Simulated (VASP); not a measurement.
# NiO (Fm-3m) in VASP: further runs

NiO is run at these levels: PBE; tasks: single point, relaxation of cell and atoms.

Everything below comes from runs of VASP 6.6.1. Logs are shortened: lines on timing, memory, paths and dates and some standing lists are left out, and cuts for length are marked.

### Step 1. The cell of the first run

It takes space group Fm-3m (No. 225, cubic). The conventional cell has a = 4.216 Å, b = 4.216 Å, c = 4.216 Å, α = 90.00°, β = 90.00°, γ = 90.00°. Ni (site symmetry m-3m) has 6 O at 2.11 Å within 2.8 Å. Within 2.8 Å of O (site symmetry m-3m) lie 6 Ni at 2.11 Å.

### Step 2. Single point, PBE, collinear spin, ferromagnetic start

Input file INCAR:

```
  PREC = Accurate
  ENCUT = 520
  EDIFF = 1E-7
  ISMEAR = 0
  SIGMA = 0.1
  LREAL = Auto
  LASPH = T
  NELM = 150
  ALGO = Normal
  ISIF = 2
  LWAVE = F
  LCHARG = F
  ISPIN = 2
  MAGMOM = 1.6 1.6 1.6 1.6 1.6 1.6 1.6 1.6 1.6 1.6 1.6 1.6 1.6 1.6 1.6 1.6 0.32 0.32 0.32 0.32 0.32 0.32 0.32 0.32 0.32 0.32 0.32 0.32 0.32 0.32 0.32 0.32
  LORBIT = 11
  LMAXMIX = 4
  GGA = PE
  NBANDS = 154
  LUSENCCL = F
```

Input file KPOINTS:

```
regular mesh
0
Gamma
  5 5 5
```

Input file POSCAR:

```
NiO
1.0
   -4.2163272195     -4.2163272195      4.2163272195
    4.2163272195     -4.2163272195     -4.2163272195
    4.2163272195      4.2163272195      4.2163272195
Ni O
16 16
Direct
    0.2500000000      0.5000000000      0.2500000000
    0.0000000000      0.5000000000      0.5000000000
    0.5000000000      0.2500000000      0.2500000000
    0.2500000000      0.2500000000      0.5000000000
    0.0000000000      0.2500000000      0.7500000000
    0.7500000000      0.5000000000      0.7500000000
    0.5000000000      0.5000000000      0.0000000000
    0.0000000000      0.7500000000      0.2500000000
    0.7500000000      0.0000000000      0.2500000000
    0.5000000000      0.0000000000      0.5000000000
    0.2500000000      0.0000000000      0.7500000000
    0.0000000000      0.0000000000      0.0000000000
    0.7500000000      0.2500000000      0.0000000000
    0.7500000000      0.7500000000      0.5000000000
    0.5000000000      0.7500000000      0.7500000000
    0.2500000000      0.7500000000      0.0000000000
    0.2500000000      0.7500000000      0.5000000000
    0.0000000000      0.7500000000      0.7500000000
    0.5000000000      0.5000000000      0.5000000000
    0.2500000000      0.5000000000      0.7500000000
    0.0000000000      0.5000000000      0.0000000000
    0.7500000000      0.7500000000      0.0000000000
    0.5000000000      0.7500000000      0.2500000000
    0.0000000000      0.0000000000      0.5000000000
    0.7500000000      0.2500000000      0.5000000000
    0.5000000000      0.2500000000      0.7500000000
    0.2500000000      0.2500000000      0.0000000000
    0.0000000000      0.2500000000      0.2500000000
    0.7500000000      0.5000000000      0.2500000000
    0.7500000000      0.0000000000      0.7500000000
    0.5000000000      0.0000000000      0.0000000000
    0.2500000000      0.0000000000      0.2500000000
```

Potentials or basis: VASP PAW PBE potentials, release 64 (Ni, O).

Started as:

```console
cat potpaw_PBE.64/Ni/POTCAR potpaw_PBE.64/O/POTCAR > POTCAR
mpirun -np 1 vasp_std > vasp.out
```

OUTCAR:

```text
PREC = Accurate
   ENCUT = 520
   EDIFF = 1E-7
   ISMEAR = 0
   LREAL = Auto
   LASPH = T
   NELM = 150
   ISIF = 2
   ISPIN = 2
   LORBIT = 11
   GGA = PE

 ion  position               nearest neighbor table
   1  0.250  0.500  0.250-  17 2.11  19 2.11  21 2.11  23 2.11  27 2.11  28 2.11  14 2.98  15 2.98
                            16 2.98   2 2.98   3 2.98   4 2.98   7 2.98   8 2.98  10 2.98   5 2.98
   2  0.000  0.500  0.500-  17 2.11  18 2.11  20 2.11  25 2.11  28 2.11  29 2.11  14 2.98  15 2.98
                            16 2.98   1 2.98   4 2.98   5 2.98   6 2.98   8 2.98  11 2.98  13 2.98
   3  0.500  0.250  0.250-  19 2.11  25 2.11  27 2.11  29 2.11  31 2.11  32 2.11  10 2.98  13 2.98
                            14 2.98   1 2.98   2 2.98   4 2.98   6 2.98   7 2.98   9 2.98  11 2.98
   4  0.250  0.250  0.500-  19 2.11  20 2.11  24 2.11  26 2.11  28 2.11  32 2.11  10 2.98  11 2.98
                            15 2.98   1 2.98   2 2.98   3 2.98   5 2.98   6 2.98   7 2.98  12 2.98
   5  0.000  0.250  0.750-  20 2.11  21 2.11  24 2.11  25 2.11  27 2.11  30 2.11  12 2.98  13 2.98
                            16 2.98   1 2.98   2 2.98   4 2.98   6 2.98   7 2.98  11 2.98   9 2.98
   6  0.750  0.500  0.750-  18 2.11  19 2.11  21 2.11  22 2.11  25 2.11  26 2.11  14 2.98  15 2.98
                            16 2.98   2 2.98   5 2.98   7 2.98   8 2.98  12 2.98  13 2.98   3 2.98
   7  0.500  0.500  0.000-  20 2.11  22 2.11  23 2.11  26 2.11  27 2.11  29 2.11  14 2.98  15 2.98
                            16 2.98   1 2.98   3 2.98   6 2.98   8 2.98   9 2.98  13 2.98   4 2.98
   8  0.000  0.750  0.250-  17 2.11  21 2.11  22 2.11  24 2.11  29 2.11  32 2.11  12 2.98  14 2.98
                            16 2.98   1 2.98   2 2.98   4 2.98   9 2.98  10 2.98  11 2.98   6 2.98
   9  0.750  0.000  0.250-  22 2.11  23 2.11  24 2.11  25 2.11  28 2.11  31 2.11  12 2.98  13 2.98
[... 17 lines left out ...]
  19  0.500  0.500  0.500-   1 2.11   3 2.11   4 2.11   6 2.11  14 2.11  15 2.11
  20  0.250  0.500  0.750-   2 2.11   4 2.11   5 2.11   7 2.11  15 2.11  16 2.11
  21  0.000  0.500  0.000-   1 2.11   5 2.11   6 2.11   8 2.11  13 2.11  16 2.11
  22  0.750  0.750  0.000-   6 2.11   7 2.11   8 2.11   9 2.11  12 2.11  15 2.11
[... 8 lines left out ...]
  31  0.500  0.000  0.000-   3 2.11   9 2.11  11 2.11  13 2.11  15 2.11  16 2.11
  32  0.250  0.000  0.250-   3 2.11   4 2.11   8 2.11  10 2.11  12 2.11  16 2.11

  LATTYP: Found a body centered cubic cell.
 ALAT       =     8.4326544390

  Lattice vectors:

 A1 = (  -4.2163272195,  -4.2163272195,   4.2163272195)
 A2 = (   4.2163272195,  -4.2163272195,  -4.2163272195)
 A3 = (   4.2163272195,   4.2163272195,   4.2163272195)

Analysis of symmetry for initial positions (statically):
=====================================================================
 Subroutine PRICEL returns following result:

  LATTYP: Found a face centered cubic cell.
 ALAT       =     4.2163272195
[... 12 lines left out ...]
 Subroutine GETGRP returns: Found 48 space group operations
 (whereof 48 operations were pure point group operations)
 out of a pool of 48 trial point group operations.

The static configuration has the point symmetry O_h .

Analysis of symmetry for dynamics (positions and initial velocities):
=====================================================================
 Subroutine PRICEL returns following result:

  LATTYP: Found a face centered cubic cell.
 ALAT       =     4.2163272195
[... 12 lines left out ...]
 Subroutine GETGRP returns: Found 48 space group operations
 (whereof 48 operations were pure point group operations)
 out of a pool of 48 trial point group operations.

The dynamic configuration has the point symmetry O_h .

Analysis of structural, dynamic, and magnetic symmetry:
=====================================================================
 Subroutine PRICEL returns following result:

  LATTYP: Found a face centered cubic cell.
 ALAT       =     4.2163272195
[... 12 lines left out ...]
 Subroutine GETGRP returns: Found 48 space group operations
 (whereof 48 operations were pure point group operations)
 out of a pool of 48 trial point group operations.

The overall configuration has the point symmetry O_h .

 Subroutine INISYM returns: Found 48 space group operations
 (whereof 48 operations are pure point group operations),
 and found    16 'primitive' translations

----------------------------------------------------------------------------------------

                                     Primitive cell

  volume of cell :      18.7388

  direct lattice vectors                    reciprocal lattice vectors
     2.108163610  0.000000000 -2.108163610     0.237173243 -0.237173243 -0.237173243
     0.000000000  2.108163610 -2.108163610    -0.237173243  0.237173243 -0.237173243
     2.108163610  2.108163610  0.000000000     0.237173243  0.237173243  0.237173243

  length of vectors
     2.981393569  2.981393569  2.981393569     0.410796107  0.410796107  0.410796107
[... 50 lines left out ...]
   total plane-waves  NPLWV = 157464
   dimension x,y,z NGX =    54 NGY =   54 NGZ =   54
   dimension x,y,z NGXF=   108 NGYF=  108 NGZF=  108
   ions per type =              16  16
   NGX,Y,Z   is equivalent  to a cutoff of  12.29, 12.29, 12.29 a.u.
   NGXF,Y,Z  is equivalent  to a cutoff of  24.59, 24.59, 24.59 a.u.
 SYSTEM =  unknown system
   PREC   = accura    normal or accurate (medium, high low for compatibility)
   ISTART =      0    job   : 0-new  1-cont  2-samecut
   ICHARG =      2    charge: 1-file 2-atom 10-const
   ISPIN  =      2    spin polarized calculation?
   LNONCOLLINEAR =      F non collinear calculations
   LSORBIT =      F    spin-orbit coupling
   LASPH  =      T    aspherical Exc in radial PAW
   ENCUT  =  520.0 eV  38.22 Ry    6.18 a.u.  13.58 13.58 13.58*2*pi/ulx,y,z
   NELM   =    150;   NELMIN=  2; NELMDL= -5     # of ELM steps
   EDIFF  = 0.1E-06   stopping-criterion for ELM
   LREAL  =      T    real-space projection
   EDIFFG = 0.1E-05   stopping-criterion for IOM
   NSW    =      0    number of steps for IOM
   IBRION =     -1    ionic relax: 0-MD 1-quasi-New 2-CG
   NFREE  =      0    steps in history (QN), initial steepest desc. (CG)
   ISIF   =      2    stress and relaxation
   ISYM   =      2    0-nonsym 1-usesym 2-fastsym
   POTIM  = 0.5000    time-step for ionic-motion
   TEBEG  =    0.0;   TEEND  =   0.0 temperature during run
   PSTRESS=    0.0 pullay stress
   NELECT =     256.0000    total number of electrons
   NUPDOWN=      -1.0000    fix difference up-down
   EMIN   =  10.00;   EMAX   =-10.00  energy-range for DOS
   EFERMI =   0.00;   METHOD = LEGACY
   ISMEAR =     0;   SIGMA  =   0.10  broadening in eV -4-tet -1-fermi 0-gaus
   EFERMI_NEDOS =   21; number of points for ismear=-14 and -15
   IALGO  =     38    algorithm
   IMIX   =      4    mixing-type and parameters
     AMIX     =   0.40;   BMIX     =  1.00
     AMIX_MAG =   1.60;   BMIX_MAG =  1.00
  volume/ion in A,a.u.               =       9.37        63.23
  Fermi-wavevector in a.u.,A,eV,Ry     =   1.553104  2.934941 32.819045  2.412132
  Thomas-Fermi vector in A             =   2.657383
   LORBIT       =     11    0 simple, 1 ext, 2 COOP (PROOUT), +10 PAW based schemes
   GGA     = PE    functional components
   LHFCALC =     F    Hartree Fock is set to
   AEXX    =    0.0000 exact exchange contribution
   IVDW    =     0    specifies the selected vdW correction
   LEPSILON=     F    determine dielectric tensor
   LRPA    =     F    only Hartree local field effects (RPA)
 spin polarized calculation
 Gauss-broadening in eV      SIGMA  =   0.10
  energy-cutoff  :      520.00
  volume of cell :      299.82
 maximum number of plane-waves:      8092
 NGX is ok and might be reduce to    54
   NGX = 27   NGY = 27   NGZ = 27

 number of electron     255.9999717 magnetization      28.1275128

 Free energy of the ion-electron system (eV)
  ---------------------------------------------------
  ext. energy  EPLUGINS =         0.00000000
  ---------------------------------------------------
  free energy    TOTEN  =      -183.71988070 eV

  energy without entropy =     -183.62197730  energy(sigma->0) =     -183.67092900

 E-fermi :   7.4856     XC(G=0): -12.5137

 val. band max:        7.4838430424   @ k =  -0.4000  -0.4000   0.2000
 cond. band min:       7.5012167614   @ k =  -0.2000   0.2000   0.2000
 fundamental gap:      0.0173737189
 Fermi energy:         7.4856465479

 spin component 1

 k-point     1 :       0.0000    0.0000    0.0000
  band No.  band energies     occupation
      1     -12.6147      1.00000
      2     -11.4341      1.00000
      3     -11.4341      1.00000
      4     -11.4341      1.00000
      5     -11.4341      1.00000
      6     -11.4341      1.00000
[... 1419 lines left out ...]
    139       7.5545      0.16515
    140       7.5545      0.16514
 Fermi energy:         7.4856465479

 spin component 2

 k-point     1 :       0.0000    0.0000    0.0000
  band No.  band energies     occupation
      1     -12.1756      1.00000
      2     -10.9466      1.00000
      3     -10.9466      1.00000
      4     -10.9466      1.00000
      5     -10.9465      1.00000
      6     -10.9465      1.00000
[... 1419 lines left out ...]
    139       9.4701      0.00000
    140       9.4701      0.00000
 [bands above 140 left out]

------------------------ aborting loop because EDIFF is reached ----------------------------------------

  FORCE on cell =-STRESS in cart. coord.  units (eV):
  Direction    XX          YY          ZZ          XY          YZ          ZX
  --------------------------------------------------------------------------------------
  -------------------------------------------------------------------------------------
  Total       -1.0702379     -1.0702379     -1.0702379     -0.0000000      0.0000000     -0.0000000
  in kB       -5.7191042     -5.7191042     -5.7191042     -0.0000000      0.0000000     -0.0000000
  external PRESSURE =      -5.7191042 kB  Pullay stress =       0.0000000 kB

 VOLUME and BASIS-vectors are now :
 -----------------------------------------------------------------------------
  energy-cutoff  :      520.00
  volume of cell :      299.82
      direct lattice vectors                 reciprocal lattice vectors
    -4.216327220 -4.216327220  4.216327220     0.000000000 -0.118586621  0.118586621
     4.216327220 -4.216327220 -4.216327220     0.118586621 -0.118586621  0.000000000
     4.216327220  4.216327220  4.216327220     0.118586621  0.000000000  0.118586621

 POSITION                                       TOTAL-FORCE (eV/Angst)
 -----------------------------------------------------------------------------------
      2.10816     -2.10816      0.00000         0.000000      0.000000     -0.000000
      4.21633      0.00000      0.00000        -0.000000      0.000000     -0.000000
      0.00000     -2.10816      2.10816         0.000000     -0.000000      0.000000
      2.10816      0.00000      2.10816        -0.000000      0.000000      0.000000
      4.21633      2.10816      2.10816        -0.000000     -0.000000     -0.000000
      2.10816     -2.10816      4.21633        -0.000000      0.000000      0.000000
[... 24 lines left out ...]
     -2.10816     -2.10816      2.10816         0.000000     -0.000000      0.000000
      0.00000      0.00000      2.10816        -0.000000     -0.000000      0.000000
 -----------------------------------------------------------------------------------
    total drift:                                0.000000     -0.000000     -0.000000

  FREE ENERGIE OF THE ION-ELECTRON SYSTEM (eV)
  ---------------------------------------------------
  free  energy   TOTEN  =      -183.7198806982 eV

  energy  without entropy=     -183.6219773032  energy(sigma->0) =     -183.67092900

 total charge

# of ion       s       p       d       tot
------------------------------------------
    1        0.323   0.383   8.229   8.935
    2        0.323   0.383   8.229   8.935
    3        0.323   0.383   8.229   8.935
    4        0.323   0.383   8.229   8.935
    5        0.323   0.383   8.229   8.935
    6        0.323   0.383   8.229   8.935
[... 24 lines left out ...]
   31        1.557   3.408   0.000   4.965
   32        1.557   3.408   0.000   4.965
--------------------------------------------------
tot         30.074  60.668 131.656 222.399

 magnetization (x)

# of ion       s       p       d       tot
------------------------------------------
    1        0.011   0.015   1.421   1.446
    2        0.011   0.015   1.421   1.446
    3        0.011   0.015   1.421   1.446
    4        0.011   0.015   1.421   1.446
    5        0.011   0.015   1.421   1.446
    6        0.011   0.015   1.421   1.446
[... 24 lines left out ...]
   31        0.027   0.240   0.000   0.267
   32        0.027   0.240   0.000   0.267
--------------------------------------------------
tot          0.613   4.078  22.731  27.422
```

It took 13 min on 1 × NVIDIA H100 80GB with 1 thread of AMD EPYC 7R13 (Zen 3), shared host; peak memory 1.8 GiB.

What came out:

```yaml
Free_energy: -183.7199 eV
Pressure: -0.6 GPa
Net_moment: 28.13 μB per cell
Site_moments: Ni +1.45; O +0.27 μB
Valence_electrons_inside_the_program's_atomic_spheres: Ni 8.94; O 4.96
```

Levels at points of the mesh, in eV from the Fermi level:
Spin up:
| k point | band 139 | band 140 | band 141 | band 142 | band 143 | band 144 |
| --- | --- | --- | --- | --- | --- | --- |
| (0.00, 0.00, 0.00) | 0.09 | 0.09 | 0.09 | 0.09 | 0.09 | 0.09 |
Spin down:
```csv
k point,band 111,band 112,band 113,band 114,band 115,band 116,band 117,band 118
"(0.00, 0.00, 0.00)",-0.62,-0.62,-0.55,-0.55,-0.14,-0.14,-0.14,0.27
```

Caveat: the bands computed are all filled at some k points, so no gap is given.

### Step 3. Relaxation of cell and atoms, PBE, collinear spin, ferromagnetic start

Input file INCAR:

```
PREC = Accurate
ENCUT = 600
EDIFF = 1E-7
ISMEAR = 0
SIGMA = 0.1
LREAL = F
LASPH = T
NELM = 200
ALGO = Normal
ISIF = 3
LWAVE = F
LCHARG = F
ISPIN = 2
MAGMOM = 1.6 1.6 1.6 1.6 0.32 0.32 0.32 0.32
LORBIT = 11
LMAXMIX = 4
GGA = PE
IBRION = 2
NSW = 80
EDIFFG = -0.015
GGA_COMPAT = F
NELMIN = 4
```

Input file KPOINTS:

```
Automatic mesh
0
Gamma
  8 8 8
```

Input file POSCAR:

```
NiO
1.0
    4.2163272433      0.0000000000      0.0000000000
    0.0000000000     -4.2163272433      0.0000000000
    0.0000000000      0.0000000000     -4.2163272433
Ni O
4 4
Direct
    0.0000000000      1.0000000000      1.0000000000
    0.5000000000      0.5000000000      1.0000000000
    0.5000000000      1.0000000000      0.5000000000
    0.0000000000      0.5000000000      0.5000000000
    0.5000000000      0.0000000000      0.0000000000
    0.0000000000      0.5000000000      0.0000000000
    0.0000000000      0.0000000000      0.5000000000
    0.5000000000      0.5000000000      0.5000000000
```

Potentials or basis: VASP PAW PBE potentials, release 64 (Ni, O).

Started as:

```console
cat potpaw_PBE.64/Ni/POTCAR potpaw_PBE.64/O/POTCAR > POTCAR
mpirun -np 1 vasp_std > vasp.out
```

Wall time 7.3 min (1 thread of Oxide Virtual Turin-like, shared host); peak memory 0.33 GiB.

Results (log left out):

* Free energy: -45.9346 eV
* Relaxed volume: 9.34 Å³/atom
* Relaxed cell: a = 4.212 Å, b = 4.212 Å, c = 4.212 Å, α = 90.00°, β = 90.00°, γ = 90.00°
* Space group after relaxing (to 0.1 Å): Fm-3m (No. 225)
* Energy gained by relaxing: 0.0 meV/atom
* Ionic steps: 2
* Pressure after relaxing: 0.1 GPa
* Net moment: 7.14 μB per cell
* Site moments: Ni +1.46; O +0.28 μB
* Valence electrons inside the program's atomic spheres: Ni 8.94; O 4.97

The path:
| step | energy change (eV) | largest force (eV/Å) | pressure (GPa) | volume (Å³) |
| --- | --- | --- | --- | --- |
| 1 | 0.0000 | 0.0000 | -0.36 | 74.96 |
| 2 | -0.0002 | 0.0000 | 0.14 | 74.73 |

Final structure:
```cif
data_structure
_symmetry_space_group_name_H-M 'P 1'
_symmetry_Int_Tables_number 1
_cell_length_a 4.2121
_cell_length_b 4.2121
_cell_length_c 4.2121
_cell_angle_alpha 90.000
_cell_angle_beta 90.000
_cell_angle_gamma 90.000
_cell_volume 74.73
loop_
_atom_site_label
_atom_site_type_symbol
_atom_site_fract_x
_atom_site_fract_y
_atom_site_fract_z
_atom_site_occupancy
Ni1 Ni 0.00000 0.00000 0.00000 1
Ni2 Ni 0.50000 0.50000 0.00000 1
Ni3 Ni 0.50000 0.00000 0.50000 1
Ni4 Ni 0.00000 0.50000 0.50000 1
O1 O 0.50000 0.00000 0.00000 1
O2 O 0.00000 0.50000 0.00000 1
O3 O 0.00000 0.00000 0.50000 1
O4 O 0.50000 0.50000 0.50000 1
```

Levels at points of the mesh, in eV from the Fermi level:
Spin up:
```csv
k point,band 32,band 33,band 34,band 35,band 36,band 37,band 38,band 39,band 40,band 41
"(0.00, 0.00, 0.00)",-1.65,-1.65,-1.65,-1.65,-1.65,1.41,5.98,5.98,5.98,10.42
"(0.50, 0.00, 0.00)",-1.54,-1.54,-1.54,-1.27,-1.27,5.21,5.21,8.27,8.27,10.55
"(0.50, 0.50, 0.00)",-1.44,0.10,0.10,0.10,0.10,6.87,6.87,6.87,6.87,10.72
"(0.50, 0.50, 0.50)",0.23,0.23,0.23,0.23,0.23,5.56,5.56,5.56,5.56,9.73
```
Spin down:
| k point | band 26 | band 27 | band 28 | band 29 | band 30 | band 31 |
| --- | --- | --- | --- | --- | --- | --- |
| (0.00, 0.00, 0.00) | -0.74 | -0.74 | -0.74 | -0.53 | -0.53 | -0.12 |
| (0.50, 0.00, 0.00) | -0.70 | -0.70 | -0.70 | -0.33 | -0.33 | 0.25 |
| (0.50, 0.50, 0.00) | -0.61 | -0.61 | -0.61 | 0.29 | 0.29 | 0.29 |
| (0.50, 0.50, 0.50) | -0.56 | -0.56 | -0.56 | 2.19 | 2.19 | 2.19 |

Caveat: semilocal functionals often make such compounds metallic where correlation or magnetic order opens a gap, which also shifts bond lengths. With open d or f shells a metallic result of PBE can be an artefact of self-interaction; +U or a hybrid may open a gap.
